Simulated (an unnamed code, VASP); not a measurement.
## Two plane-wave programs on NaI

File POSCAR:

```
NaI
1.0
    0.0000000000      3.5431916648      3.5431916648
    3.5431916648      0.0000000000      3.5431916648
    3.5431916648      3.5431916648      0.0000000000
Na I
1 1
Direct
    0.0000000000      0.0000000000      0.0000000000
    0.2500000000      0.2500000000      0.2500000000
```

The input INCAR.step1:

```
SYSTEM = NaI
PREC = Accurate ; ENCUT = 520
EDIFF = 1E-5 ; ISMEAR = 0
SIGMA = 0.01 ; LREAL = .FALSE.
LASPH = .TRUE. ; NELM = 100
ALGO = Normal ; ISIF = 2
LWAVE = .TRUE. ; GGA = PE
NBANDS = 14
```

INCAR.step2

```
SYSTEM = NaI
PREC = Accurate ; ENCUT = 520
EDIFF = 1E-6 ; ISMEAR = 0
SIGMA = 0.01 ; LREAL = .FALSE.
LASPH = .TRUE. ; NELM = 100
ALGO = Normal ; ISIF = 2
LWAVE = .FALSE. ; LCHARG = .TRUE.
GGA = PE ; LHFCALC = .TRUE.
AEXX = 0.1 ; HFSCREEN = 0.2078
PRECFOCK = Normal ; LELF = .TRUE.
LVHAR = .TRUE. ; ISTART = 1
NBANDS = 14
```

File KPOINTS:

```
regular mesh
0
G
  4 4 4
  0 0 0
```

Input for the unnamed code:

```yaml
crystal:
  lattice:
    - [0.0, 3.5431916648, 3.5431916648]
    - [3.5431916648, 0.0, 3.5431916648]
    - [3.5431916648, 3.5431916648, 0.0]
  atoms:
    - { symbol: Na, position: [0.0, 0.0, 0.0] }
    - { symbol: I, position: [0.25, 0.25, 0.25] }
kpoints:
  mp_grid: { grid: [4, 4, 4] }
hamiltonian:
  xc:
    exchange: pbe
    correlation: pbe
    exx: { coeff: 0.1, omega: 0.2078 }
scf:
  occupations: { method: fixed }
  n_extra_bands: 4
output:
  forces: true
  stress: true
  eigenvalues: true
```

Alike in both runs: task single point; functional PBE-based screened hybrid with a share of 0.1 of exact exchange and HFSCREEN = 0.2078; k mesh 4 × 4 × 4; no spin polarisation.

|  | VASP | unnamed code |
| --- | --- | --- |
| version | VASP 6.6.1 | unnamed code |
| potentials or method | VASP PAW PBE potentials, release 64 (Na_pv, I) | plane waves |
| plane-wave cutoff (eV) | 520 | 420 |
| occupations | gaussian, width 0.01 eV | fixed |
| valence electrons in the cell | 14 | 26 |

VASP gave:

```
gap on the k mesh at the Fermi level (eV) : 4.21
pressure (GPa)                            : 0.3
```

Problem. Estimate the unnamed code's values.

Solution. gap on the k mesh at the Fermi level (eV): 4.22; pressure (GPa): 0.3.

VASP's potentials were made for PBE, not for PBE-based screened hybrid. VASP's potentials hold 14 valence electrons a cell and the unnamed code's 26, so a difference there can come from the potentials and not from the codes. The unnamed code's warnings: stress exchange threshold loose, stress scf threshold loose.

Neither program's run includes spin-orbit coupling.

How long it took:

|  | unnamed code | VASP |
| --- | --- | --- |
| wall time | 37 s | not given |
| run on | 4 threads | 1 core |
| processor | not recorded | Intel Xeon Platinum 8259CL (Skylake/Cascade Lake) |
| launch command | `dft run input.yaml --threads 4 --pin off --max-ram 3686MiB --backend cpu --events-out ev --progress --plain --runs-dir out` | `mpirun -np 1 vasp_std > vasp.out` |

Each run was timed once on a host shared with other jobs, which can slow it. A time includes anything else that the run computed. The unnamed code was a development build. These times show the scale of the cost.
